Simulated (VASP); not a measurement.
# GaAs (F-43m) in VASP: single point with PBEsol

Aim: the single point of GaAs with PBEsol.

All numbers are computed with VASP 6.6.1; they aren't measurements. Logs are shortened: lines on timing, memory, paths and dates and some standing lists are left out, and cuts for length are marked.

## 1. The cell of the first run

The structure is cubic, space group F-43m (No. 216). Conventional cell: a = 5.658 Å, b = 5.658 Å, c = 5.658 Å, α = 90.00°, β = 90.00°, γ = 90.00°. Within 3.2 Å of Ga (site symmetry -43m) lie 4 As at 2.45 Å. As (site symmetry -43m) has 4 Ga at 2.45 Å within 3.2 Å.

## 2. Single point, PBEsol

Input file INCAR:

```
ALGO = Normal
EDIFF = 1E-6
ENCUT = 520
GGA = PS
ISIF = 2
ISMEAR = -1
LASPH = T
LCHARG = F
LREAL = F
LWAVE = F
NBANDS = 16
NELM = 60
PREC = Accurate
SIGMA = 0.05
```

Input file KPOINTS:

```
k-points
0
Gamma
  14 14 14
```

Input file POSCAR:

```
GaAs
1.0
    0.0000000000      2.8291964412      2.8291964412
    2.8291964412      0.0000000000      2.8291964412
    2.8291964412      2.8291964412      0.0000000000
Ga As
1 1
Direct
    0.0000000000      0.0000000000      0.0000000000
    0.7500000000      0.7500000000      0.7500000000
```

Potentials or basis: VASP PAW PBE potentials, release 64 (Ga_d, As).

On the command line:

```
cat potpaw_PBE.64/Ga_d/POTCAR potpaw_PBE.64/As/POTCAR > POTCAR
mpirun -np 1 vasp_std > vasp.out
```

OUTCAR:

```text
EDIFF = 1E-6
   ENCUT = 520
   GGA = PS
   ISIF = 2
   ISMEAR = -1
   LASPH = T
   LREAL = F
   NELM = 60
   PREC = Accurate

 ion  position               nearest neighbor table
   1  0.000  0.000  0.000-   2 2.45   2 2.45   2 2.45   2 2.45
   2  0.750  0.750  0.750-   1 2.45   1 2.45   1 2.45   1 2.45

  LATTYP: Found a face centered cubic cell.
 ALAT       =     5.6583928824

  Lattice vectors:

 A1 = (   0.0000000000,   2.8291964412,   2.8291964412)
 A2 = (   2.8291964412,   0.0000000000,   2.8291964412)
 A3 = (   2.8291964412,   2.8291964412,   0.0000000000)

Analysis of symmetry for initial positions (statically):
=====================================================================
 Subroutine PRICEL returns:
 Original cell was already a primitive cell.

 Routine SETGRP: Setting up the symmetry group for a
 face centered cubic supercell.

 Subroutine GETGRP returns: Found 24 space group operations
 (whereof 24 operations were pure point group operations)
 out of a pool of 48 trial point group operations.

The static configuration has the point symmetry T_d .

Analysis of symmetry for dynamics (positions and initial velocities):
=====================================================================
 Subroutine PRICEL returns:
 Original cell was already a primitive cell.

 Routine SETGRP: Setting up the symmetry group for a
 face centered cubic supercell.

 Subroutine GETGRP returns: Found 24 space group operations
 (whereof 24 operations were pure point group operations)
 out of a pool of 48 trial point group operations.

The dynamic configuration has the point symmetry T_d .

 Subroutine INISYM returns: Found 24 space group operations
 (whereof 24 operations are pure point group operations),
 and found     1 'primitive' translations

----------------------------------------------------------------------------------------

                                     Primitive cell

  volume of cell :      45.2918

  direct lattice vectors                    reciprocal lattice vectors
     0.000000000  2.829196441  2.829196441    -0.176728626  0.176728626  0.176728626
     2.829196441  0.000000000  2.829196441     0.176728626 -0.176728626  0.176728626
     2.829196441  2.829196441  0.000000000     0.176728626  0.176728626 -0.176728626

  length of vectors
     4.001087978  4.001087978  4.001087978     0.306102960  0.306102960  0.306102960

  position of ions in fractional coordinates (direct lattice)
     0.000000000  0.000000000  0.000000000
[... 77 lines left out ...]
   NELM   =     60;   NELMIN=  2; NELMDL= -5     # of ELM steps
   EDIFF  = 0.1E-05   stopping-criterion for ELM
   LREAL  =      F    real-space projection
   EDIFFG = 0.1E-04   stopping-criterion for IOM
   NSW    =      0    number of steps for IOM
   IBRION =     -1    ionic relax: 0-MD 1-quasi-New 2-CG
   NFREE  =      0    steps in history (QN), initial steepest desc. (CG)
   ISIF   =      2    stress and relaxation
   ISYM   =      2    0-nonsym 1-usesym 2-fastsym
   POTIM  = 0.5000    time-step for ionic-motion
   TEBEG  =    0.0;   TEEND  =   0.0 temperature during run
   PSTRESS=    0.0 pullay stress
   NELECT =      18.0000    total number of electrons
   NUPDOWN=      -1.0000    fix difference up-down
   EMIN   =  10.00;   EMAX   =-10.00  energy-range for DOS
   EFERMI =   0.00;   METHOD = LEGACY
   ISMEAR =    -1;   SIGMA  =   0.05  broadening in eV -4-tet -1-fermi 0-gaus
   EFERMI_NEDOS =   21; number of points for ismear=-14 and -15
   IALGO  =     38    algorithm
   IMIX   =      4    mixing-type and parameters
     AMIX     =   0.40;   BMIX     =  1.00
     AMIX_MAG =   1.60;   BMIX_MAG =  1.00
  volume/ion in A,a.u.               =      22.65       152.82
  Fermi-wavevector in a.u.,A,eV,Ry     =   1.203629  2.274529 19.711063  1.448722
  Thomas-Fermi vector in A             =   2.339377
   LORBIT       =      0    0 simple, 1 ext, 2 COOP (PROOUT), +10 PAW based schemes
   GGA     = PS    functional components
   LHFCALC =     F    Hartree Fock is set to
   AEXX    =    0.0000 exact exchange contribution
   IVDW    =     0    specifies the selected vdW correction
   LEPSILON=     F    determine dielectric tensor
   LRPA    =     F    only Hartree local field effects (RPA)
 non-spin polarized calculation
  energy-cutoff  :      520.00
  volume of cell :       45.29
 maximum number of plane-waves:      1243
 NGX is ok and might be reduce to    30

 number of electron      17.9999993 magnetization

 Free energy of the ion-electron system (eV)
  ---------------------------------------------------
  ext. energy  EPLUGINS =         0.00000000
  ---------------------------------------------------
  free energy    TOTEN  =        -9.09280074 eV

  energy without entropy =       -9.09278505  energy(sigma->0) =       -9.09279289

 E-fermi :   4.0530     XC(G=0):  -9.7622

 val. band max:        3.7797997866   @ k =   0.0000   0.0000   0.0000
 cond. band min:       4.2176005288   @ k =   0.0000   0.0000   0.0000
 fundamental gap:      0.4378007422
 Fermi energy:         4.0529737400

 k-point     1 :       0.0000    0.0000    0.0000
  band No.  band energies     occupation
      1     -10.9884      2.00000
      2     -10.9884      2.00000
      3     -10.9884      2.00000
      4     -10.9089      2.00000
      5     -10.9089      2.00000
      6      -8.9545      2.00000
[... 433 lines left out ...]
      3     -10.9699      2.00000
      4     -10.9155      2.00000
      5     -10.9044      2.00000
      6      -8.1235      2.00000
[... 8 lines left out ...]
     15      14.0386      0.00000
     16      14.1826      0.00000

 [... further k-points ...]

------------------------ aborting loop because EDIFF is reached ----------------------------------------

  FORCE on cell =-STRESS in cart. coord.  units (eV):
  Direction    XX          YY          ZZ          XY          YZ          ZX
  --------------------------------------------------------------------------------------
  -------------------------------------------------------------------------------------
  Total        0.0558149      0.0558149      0.0558149      0.0000000      0.0000000     -0.0000000
  in kB        1.9744282      1.9744282      1.9744282      0.0000000      0.0000000     -0.0000000
  external PRESSURE =       1.9744282 kB  Pullay stress =       0.0000000 kB

 VOLUME and BASIS-vectors are now :
 -----------------------------------------------------------------------------
  energy-cutoff  :      520.00
  volume of cell :       45.29
      direct lattice vectors                 reciprocal lattice vectors
     0.000000000  2.829196441  2.829196441    -0.176728626  0.176728626  0.176728626
     2.829196441  0.000000000  2.829196441     0.176728626 -0.176728626  0.176728626
     2.829196441  2.829196441  0.000000000     0.176728626  0.176728626 -0.176728626

 POSITION                                       TOTAL-FORCE (eV/Angst)
 -----------------------------------------------------------------------------------
      0.00000      0.00000      0.00000        -0.000000     -0.000000     -0.000000
      4.24379      4.24379      4.24379         0.000000      0.000000      0.000000
 -----------------------------------------------------------------------------------
    total drift:                               -0.000000     -0.000000     -0.000000

  FREE ENERGIE OF THE ION-ELECTRON SYSTEM (eV)
  ---------------------------------------------------
  free  energy   TOTEN  =        -9.0928007364 eV

  energy  without entropy=       -9.0927850532  energy(sigma->0) =       -9.09279289
```

stdout:

```text
POSCAR found type information on POSCAR GaAs
 POSCAR found :  2 types and       2 ions
 scaLAPACK will be used
 -----------------------------------------------------------------------------
|                                                                             |
|                                                                             |
|     You enforced a specific xc type in the INCAR file but a different       |
|     I HOPE YOU KNOW WHAT YOU ARE DOING!                                     |
|                                                                             |
 -----------------------------------------------------------------------------

 LDA part: xc-table for (Slater+PW92), standard interpolation
 POSCAR, INCAR and KPOINTS ok, starting setup
 FFT: planning ... GRIDC
 FFT: planning ... GRID_SOFT
 FFT: planning ... GRID
 WAVECAR not read
 entering main loop
```

It took 51 s on 1 thread of AMD EPYC 7R13 (Zen 3), shared host; peak memory 0.19 GiB.

Results:

```yaml
Free_energy: -9.0928 eV
Pressure: 0.2 GPa
Band_gap_on_the_k_mesh: 0.44 eV
```

Levels at points of the mesh, in eV from the valence-band top:
```tsv
k point	band 5	band 6	band 7	band 8	band 9	band 10	band 11	band 12	band 13	band 14
(0.00, 0.00, 0.00)	-14.69	-12.73	0.00	0.00	0.00	0.44	3.69	3.69	3.69	7.38
(0.50, 0.00, 0.00)	-14.68	-10.96	-6.67	-1.14	-1.14	0.92	4.58	4.58	7.58	10.26
(0.50, 0.50, 0.00)	-14.68	-10.22	-6.84	-2.69	-2.69	1.36	1.57	10.11	10.11	10.85
```

Caveat: semilocal functionals underestimate gaps, and a narrow one can read as zero; the PAW data sets were made with another functional, which shifts forces and pressure a little. A k mesh can miss the band edges.
